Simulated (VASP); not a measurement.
**Sb: electric field gradients with PBEsol**

Crystal: Sb.

```
Sb
1.0
    -1.50500    1.50500    2.52960
     1.50500   -1.50500    2.52960
     1.50500    1.50500   -2.52960
Sb
1
Direct
  0.00000 0.00000 0.00000
```

This cell differs from its parent crystal: zz strain of +2 %.

```
Program                : VASP 6.6.1
Task                   : electric field gradients
Functional             : PBEsol
Potentials or basis    : VASP PAW PBE potentials, release 64 (Sb)
Cutoff                 : 400 eV
k mesh                 : 19 × 19 × 19
Occupations            : fermi-dirac, width 0.05 eV
Spin                   : no spin polarisation
Dipole correction      : no
Further INCAR settings : ALGO = Normal; EDIFF = 1e-08; NBANDS = 8
```

```yaml
Pressure: 13.1 GPa
Band_gap_on_the_k_mesh: zero (an odd number of electrons rules out a gap without spin polarisation)
Largest_electric_field_gradient_by_atom: Sb +40.2 V/Å²
```

Stress tensor (GPa, compression positive):
```
13.81  0.00  0.00
 0.00 13.81  0.00
 0.00  0.00 11.68
```

Levels at points of the mesh, in eV from the Fermi level:
```
           k point  band 1  band 2  band 3  band 4  band 5  band 6  band 7
(0.00, 0.00, 0.00)  -14.36    6.14    6.61    6.61   10.04   10.53   11.20
```

Electric field gradients, principal values (V/Å²):
```
atom    least   middle  greatest (by size)
1 Sb  -20.098  -20.099              40.197
```

Run time: 70 s on 1 thread of Intel Xeon 8259CL, on a shared host, peak memory 0.19 GiB.

Caveat: the cell differs from its parent crystal (zz strain of +2 %); the cell stands under pressure; without QUAD_EFG the Cq values of the log hold for a quadrupole moment of 1 mb, not for the nuclei; the PAW data sets were made with another functional, which shifts forces and pressure a little; spin-orbit coupling is left out, which moves the levels of the heavy elements; an odd number of electrons without spin polarisation forces a metal; a magnetic or distorted state may lie lower.
